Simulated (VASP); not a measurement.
# NbAs2 (C2/m) in VASP: further runs

Runs on NbAs2. Level: PBEsol+D3(BJ). Tasks: single point.

Everything below comes from runs of VASP 6.6.1. Logs are shortened: lines on timing, memory, paths and dates and some standing lists are left out, and cuts for length are marked.

### Step 1. The cell of the first run

Symmetry: C2/m, No. 12, monoclinic system. Conventional cell: a = 9.368 Å, b = 3.396 Å, c = 7.799 Å, α = 90.00°, β = 119.42°, γ = 90.00°. Nb (site symmetry m) has 8 As at 2.66 to 2.74 Å and 3 Nb at 3.04 to 3.40 Å within 3.5 Å. Within 3.6 Å of As (site symmetry m) lie 5 Nb at 2.70 to 2.74 Å and 9 As at 2.98 to 3.51 Å. As (site symmetry m) has 3 As at 2.44 to 2.86 Å and 3 Nb at 2.66 to 2.67 Å within 3.2 Å.

### Step 2. Single point, PBEsol+D3(BJ)

INCAR reads:

```
SYSTEM = NbAs2
PREC = Accurate ; ENCUT = 500
EDIFF = 1E-6 ; ISMEAR = 0
SIGMA = 0.1 ; LREAL = .False.
LASPH = .True. ; NELM = 120
ALGO = Normal ; ISIF = 2
LWAVE = .False. ; LCHARG = .False.
GGA = PS ; IVDW = 12
NBANDS = 32 ; GGA_COMPAT = .False.
```

KPOINTS reads:

```
regular mesh
0
Gamma
  6 6 4
  0 0 0
```

POSCAR reads:

```
NbAs2
1.0
    4.6840000000     -1.6980000000      0.0000000000
    4.6840000000      1.6980000000      0.0000000000
   -3.8309299028      0.0000000000      6.7932596800
Nb As
2 4
Direct
    0.1574000000      0.1574000000      0.1965000000
    0.8426000000      0.8426000000      0.8035000000
    0.4059000000      0.4059000000      0.1084000000
    0.5941000000      0.5941000000      0.8916000000
    0.8600000000      0.8600000000      0.4720000000
    0.1400000000      0.1400000000      0.5280000000
```

Potentials or basis: VASP PAW PBE potentials, release 64 (Nb_sv, As).

Command:

```console
cat potpaw_PBE.64/Nb_sv/POTCAR potpaw_PBE.64/As/POTCAR > POTCAR
mpirun -np 1 vasp_std > vasp.out
```

OUTCAR:

```text
SYSTEM = NbAs2
   PREC = Accurate
   ENCUT = 500
   EDIFF = 1E-6
   ISMEAR = 0
   LREAL = .False.
   LASPH = .True.
   NELM = 120
   ISIF = 2
   GGA = PS
   IVDW = 12
 IVDW          = 12

 ion  position               nearest neighbor table
   1  0.157  0.157  0.197-   5 2.66   5 2.66   6 2.67   3 2.70   3 2.70   3 2.73   4 2.74   4 2.74
                             2 3.04
   2  0.843  0.843  0.803-   6 2.66   6 2.66   5 2.67   4 2.70   4 2.70   4 2.73   3 2.74   3 2.74
                             1 3.04
   3  0.406  0.406  0.108-   1 2.70   1 2.70   1 2.73   2 2.74   2 2.74
   4  0.594  0.594  0.892-   2 2.70   2 2.70   2 2.73   1 2.74   1 2.74
   5  0.860  0.860  0.472-   6 2.44   1 2.66   1 2.66   2 2.67   6 2.86   6 2.86
   6  0.140  0.140  0.528-   5 2.44   2 2.66   2 2.66   1 2.67   5 2.86   5 2.86

  LATTYP: Found a base centered monoclinic cell.
 ALAT       =     9.3680000000
 B/A-ratio  =     0.3625106746
 C/A-ratio  =     0.8325149445
 COS(beta)  =    -0.4912078347

  Lattice vectors:

 A1 = (   4.6840000000,  -1.6980000000,   0.0000000000)
 A2 = (   4.6840000000,   1.6980000000,   0.0000000000)
 A3 = (  -3.8309299028,   0.0000000000,   6.7932596800)

Analysis of symmetry for initial positions (statically):
=====================================================================
 Subroutine PRICEL returns:
 Original cell was already a primitive cell.

 Routine SETGRP: Setting up the symmetry group for a
 base centered monoclinic supercell.

 Subroutine GETGRP returns: Found  4 space group operations
 (whereof  4 operations were pure point group operations)
 out of a pool of  4 trial point group operations.

The static configuration has the point symmetry C_2h.

Analysis of symmetry for dynamics (positions and initial velocities):
=====================================================================
 Subroutine PRICEL returns:
 Original cell was already a primitive cell.

 Routine SETGRP: Setting up the symmetry group for a
 base centered monoclinic supercell.

 Subroutine GETGRP returns: Found  4 space group operations
 (whereof  4 operations were pure point group operations)
 out of a pool of  4 trial point group operations.

The dynamic configuration has the point symmetry C_2h.

 Subroutine INISYM returns: Found  4 space group operations
 (whereof  4 operations are pure point group operations),
 and found     1 'primitive' translations

----------------------------------------------------------------------------------------

                                     Primitive cell

  volume of cell :     108.0595

  direct lattice vectors                    reciprocal lattice vectors
     4.684000000 -1.698000000  0.000000000     0.106746371 -0.294464075  0.060197590
     4.684000000  1.698000000  0.000000000     0.106746371  0.294464075  0.060197590
    -3.830929903  0.000000000  6.793259680     0.000000000  0.000000000  0.147204736

  length of vectors
     4.982274581  4.982274581  7.799000000     0.318947690  0.318947690  0.147204736

  position of ions in fractional coordinates (direct lattice)
     0.157400000  0.157400000  0.196500000
     0.842600000  0.842600000  0.803500000
     0.405900000  0.405900000  0.108400000
     0.594100000  0.594100000  0.891600000
     0.860000000  0.860000000  0.472000000
     0.140000000  0.140000000  0.528000000

  ion indices of the primitive-cell ions
   primitive index   ion index
                 1           1
                 2           2
                 3           3
                 4           4
                 5           5
                 6           6

----------------------------------------------------------------------------------------

 KPOINTS: regular mesh

Automatic generation of k-mesh.
 Grid dimensions read from file:
 generate k-points for:    6    6    4

 Generating k-lattice:

  Cartesian coordinates                     Fractional coordinates (reciprocal lattice)
     0.017791062 -0.049077346  0.010032932     0.166666667  0.000000000 -0.000000000
     0.017791062  0.049077346  0.010032932     0.000000000  0.166666667 -0.000000000
     0.000000000  0.000000000  0.036801184     0.000000000  0.000000000  0.250000000

  Length of vectors
     0.053157948  0.053157948  0.036801184

  Shift w.r.t. Gamma in fractional coordinates (k-lattice)
     0.000000000  0.000000000  0.000000000

 Subroutine IBZKPT returns following result:
 ===========================================

 Found     47 irreducible k-points:

 Following reciprocal coordinates:
            Coordinates               Weight
  0.000000  0.000000  0.000000      1.000000
  0.166667  0.000000  0.000000      4.000000
  0.333333  0.000000  0.000000      4.000000
  0.500000  0.000000  0.000000      2.000000
  0.166667  0.166667  0.000000      2.000000
  0.333333  0.166667  0.000000      4.000000
[... 16 lines left out ...]
 -0.333333  0.166667  0.250000      4.000000
 -0.166667  0.166667  0.250000      4.000000
 [... further k-points ...]
   k-points           NKPTS =     47   k-points in BZ     NKDIM =     47   number of bands    NBANDS=     32
   number of dos      NEDOS =    301   number of ions     NIONS =      6
   total plane-waves  NPLWV =  77760
   dimension x,y,z NGX =    36 NGY =   36 NGZ =   60
   dimension x,y,z NGXF=    72 NGYF=   72 NGZF=  120
   ions per type =               2   4
   NGX,Y,Z   is equivalent  to a cutoff of  12.01, 12.01, 12.79 a.u.
   NGXF,Y,Z  is equivalent  to a cutoff of  24.02, 24.02, 25.58 a.u.
 SYSTEM =  NbAs2
   PREC   = accura    normal or accurate (medium, high low for compatibility)
   ISTART =      0    job   : 0-new  1-cont  2-samecut
   ICHARG =      2    charge: 1-file 2-atom 10-const
   ISPIN  =      1    spin polarized calculation?
   LNONCOLLINEAR =      F non collinear calculations
   LSORBIT =      F    spin-orbit coupling
   LASPH  =      T    aspherical Exc in radial PAW
   ENCUT  =  500.0 eV  36.75 Ry    6.06 a.u.   9.08  9.08 14.22*2*pi/ulx,y,z
   NELM   =    120;   NELMIN=  2; NELMDL= -5     # of ELM steps
   EDIFF  = 0.1E-05   stopping-criterion for ELM
   LREAL  =      F    real-space projection
   EDIFFG = 0.1E-04   stopping-criterion for IOM
   NSW    =      0    number of steps for IOM
   IBRION =     -1    ionic relax: 0-MD 1-quasi-New 2-CG
   NFREE  =      0    steps in history (QN), initial steepest desc. (CG)
   ISIF   =      2    stress and relaxation
   ISYM   =      2    0-nonsym 1-usesym 2-fastsym
   POTIM  = 0.5000    time-step for ionic-motion
   TEBEG  =    0.0;   TEEND  =   0.0 temperature during run
   PSTRESS=    0.0 pullay stress
   NELECT =      46.0000    total number of electrons
   NUPDOWN=      -1.0000    fix difference up-down
   EMIN   =  10.00;   EMAX   =-10.00  energy-range for DOS
   EFERMI =   0.00;   METHOD = LEGACY
   ISMEAR =     0;   SIGMA  =   0.10  broadening in eV -4-tet -1-fermi 0-gaus
   EFERMI_NEDOS =   21; number of points for ismear=-14 and -15
   IALGO  =     38    algorithm
   IMIX   =      4    mixing-type and parameters
     AMIX     =   0.40;   BMIX     =  1.00
     AMIX_MAG =   1.60;   BMIX_MAG =  1.00
  volume/ion in A,a.u.               =      18.01       121.54
  Fermi-wavevector in a.u.,A,eV,Ry     =   1.231515  2.327227 20.635006  1.516630
  Thomas-Fermi vector in A             =   2.366322
   LORBIT       =      0    0 simple, 1 ext, 2 COOP (PROOUT), +10 PAW based schemes
   GGA     = PS    functional components
   LHFCALC =     F    Hartree Fock is set to
   AEXX    =    0.0000 exact exchange contribution
   IVDW    =    12    specifies the selected vdW correction
   LEPSILON=     F    determine dielectric tensor
   LRPA    =     F    only Hartree local field effects (RPA)
 non-spin polarized calculation
 Gauss-broadening in eV      SIGMA  =   0.10
  energy-cutoff  :      500.00
  volume of cell :      108.06
 maximum number of plane-waves:      2761
   NGX = 19   NGY = 19   NGZ = 29

 number of electron      46.0000001 magnetization

 Free energy of the ion-electron system (eV)
  ---------------------------------------------------
  ext. energy  EPLUGINS =         0.00000000
  ---------------------------------------------------
  free energy    TOTEN  =       -45.87671090 eV

  energy without entropy =      -45.87230750  energy(sigma->0) =      -45.87450920

 E-fermi :   8.0675     XC(G=0): -11.5019

 val. band max:        8.0568973827   @ k =   0.5000   0.5000   0.2500
 cond. band min:       8.1076730172   @ k =  -0.3333   0.5000   0.2500
 fundamental gap:      0.0507756345
 Fermi energy:         8.0674844071

 k-point     1 :       0.0000    0.0000    0.0000
  band No.  band energies     occupation
      1     -46.7595      2.00000
      2     -46.7308      2.00000
      3     -23.0283      2.00000
      4     -22.9197      2.00000
      5     -22.8854      2.00000
      6     -22.8038      2.00000
[... 24 lines left out ...]
     31      12.7474      0.00000
     32      13.2364      0.00000

 k-point     2 :       0.1667    0.0000    0.0000
  band No.  band energies     occupation
      1     -46.7557      2.00000
      2     -46.7274      2.00000
      3     -23.0164      2.00000
      4     -22.9163      2.00000
      5     -22.8787      2.00000
      6     -22.8604      2.00000
[... 24 lines left out ...]
     31      12.4483      0.00000
     32      12.9887      0.00000
[... 733 lines left out ...]
     31      12.7088      0.00000
     32      13.0660      0.00000

 k-point    24 :      -0.1667    0.1667    0.2500
  band No.  band energies     occupation
      1     -46.7483      2.00000
      2     -46.7207      2.00000
      3     -22.9918      2.00000
      4     -22.9709      2.00000
      5     -22.9265      2.00000
      6     -22.9067      2.00000
[... 24 lines left out ...]
     31      12.6667      0.00000
     32      13.2279      0.00000

 [... further k-points ...]

------------------------ aborting loop because EDIFF is reached ----------------------------------------

 Edisp (eV)   -3.21732

 E8    (eV) :    -2.1566

  FORCE on cell =-STRESS in cart. coord.  units (eV):
  Direction    XX          YY          ZZ          XY          YZ          ZX
  --------------------------------------------------------------------------------------
  -------------------------------------------------------------------------------------
  Total      -4.34545    -5.23534    -4.80112     0.00000     0.00000    -0.04302
  in kB     -64.42920   -77.62336   -71.18534     0.00000     0.00000    -0.63785
  external pressure =      -71.08 kB  Pullay stress =        0.00 kB

 VOLUME and BASIS-vectors are now :
 -----------------------------------------------------------------------------
  energy-cutoff  :      500.00
  volume of cell :      108.06
      direct lattice vectors                 reciprocal lattice vectors
     4.684000000 -1.698000000  0.000000000     0.106746371 -0.294464075  0.060197590
     4.684000000  1.698000000  0.000000000     0.106746371  0.294464075  0.060197590
    -3.830929903  0.000000000  6.793259680     0.000000000  0.000000000  0.147204736

 POSITION                                       TOTAL-FORCE (eV/Angst)
 -----------------------------------------------------------------------------------
      0.72175      0.00000      1.33488        -0.005593      0.000000     -0.072695
      4.81532      0.00000      5.45838         0.005593      0.000000      0.072695
      3.38720      0.00000      0.73639         0.021045      0.000000     -0.068433
      2.14987      0.00000      6.05687        -0.021045      0.000000      0.068433
      6.24828      0.00000      3.20642        -0.238719      0.000000     -0.058217
     -0.71121      0.00000      3.58684         0.238719      0.000000      0.058217
 -----------------------------------------------------------------------------------
    total drift:                                0.000000      0.000000     -0.000000

  FREE ENERGIE OF THE ION-ELECTRON SYSTEM (eV)
  ---------------------------------------------------
  free  energy   TOTEN  =       -49.0940267142 eV

  energy  without entropy=      -49.0896233101  energy(sigma->0) =      -49.09182501
```

Wall time 6.5 min (1 thread of Oxide Virtual Turin-like, shared host); peak memory 0.3 GiB.

Results:

- Free energy: -49.0940 eV
- Pressure: -7.1 GPa
- Largest force: 0.246 eV/Å
- Band gap on the k mesh: zero (bands 23 and 24 overlap by 0.09 eV)
- Dispersion energy per atom: -0.536 eV

Forces in eV/Å, atoms in the order of the input:
```
Nb  -0.006  0.000 -0.073
Nb   0.006  0.000  0.073
As   0.021  0.000 -0.068
As  -0.021  0.000  0.068
As  -0.239  0.000 -0.058
As   0.239  0.000  0.058
```

Caveat: the cell stands under tension; the PAW data sets were made with another functional, which shifts forces and pressure a little.

### Step 3. Single point, PBEsol+D3(BJ)

This run uses another cell than the first one, of 17.07 Å³/atom.

INCAR reads:

```
PREC = Accurate
ENCUT = 500
EDIFF = 1E-6
ISMEAR = 0
SIGMA = 0.1
LREAL = False
LASPH = True
NELM = 120
ALGO = Normal
ISIF = 2
LWAVE = False
LCHARG = False
GGA = PS
IVDW = 12
NBANDS = 32
GGA_COMPAT = False
```

KPOINTS reads:

```
Automatic mesh
0
Gamma
  12 12 6
```

POSCAR reads:

```
NbAs2
1.0
    4.6247025911     -1.6548982431      0.0052240782
    4.6247025911      1.6548982431      0.0052240782
   -3.7748554500      0.0000000000      6.6864255970
Nb As
2 4
Direct
    0.1570349773      0.1570349773      0.1954447768
    0.8429650227      0.8429650227      0.8045552232
    0.4054715080      0.4054715080      0.1107859885
    0.5945284920      0.5945284920      0.8892140115
    0.8595792766      0.8595792766      0.4721820115
    0.1404207234      0.1404207234      0.5278179885
```

Potentials or basis: VASP PAW PBE potentials, release 64 (Nb_sv, As).

Command:

```console
cat potpaw_PBE.64/Nb_sv/POTCAR potpaw_PBE.64/As/POTCAR > POTCAR
mpirun -np 1 vasp_std > vasp.out
```

Run time: 22 min. Hardware: 1 thread of Oxide Virtual Turin-like, shared host; peak memory 0.68 GiB.

It converged, with:

```yaml
Free_energy: -49.2238 eV
Pressure: 0.2 GPa
Largest_force: 0.032 eV/Å
Band_gap_on_the_k_mesh: zero (bands 23 and 24 overlap by 0.41 eV)
Dispersion_energy_per_atom: -0.567 eV
```

Forces on the atoms (eV/Å):
```
Nb  -0.001  0.000 -0.003
Nb   0.001  0.000  0.003
As  -0.008  0.000  0.010
As   0.008  0.000 -0.010
As  -0.031  0.000 -0.009
As   0.031  0.000  0.009
```

Stress tensor (GPa, compression positive):
```
0.35 0.00 0.01
0.00 0.14 0.00
0.01 0.00 0.14
```

Levels at points of the mesh, in eV from the Fermi level:
```tsv
k point	band 20	band 21	band 22	band 23	band 24	band 25	band 26	band 27
(0.00, 0.00, 0.00)	-1.80	-1.25	-0.84	-0.27	0.85	1.33	2.18	2.99
(0.50, 0.00, 0.00)	-2.33	-2.01	-1.61	-1.15	1.51	2.01	2.36	2.70
(0.50, 0.50, 0.00)	-1.04	-0.73	-0.17	-0.16	0.60	0.78	1.85	2.37
(0.00, 0.00, 0.50)	-1.77	-1.40	-0.75	-0.17	0.15	2.23	2.27	2.38
(0.50, 0.00, 0.50)	-1.95	-1.94	-1.38	-0.81	0.45	1.30	1.94	2.75
(0.50, 0.50, 0.50)	-1.06	-0.86	-0.80	0.16	0.57	1.26	1.32	2.14
```

Caveat: the PAW data sets were made with another functional, which shifts forces and pressure a little.

The gap in the log of VASP goes by the Fermi energy; the results here count the filled bands.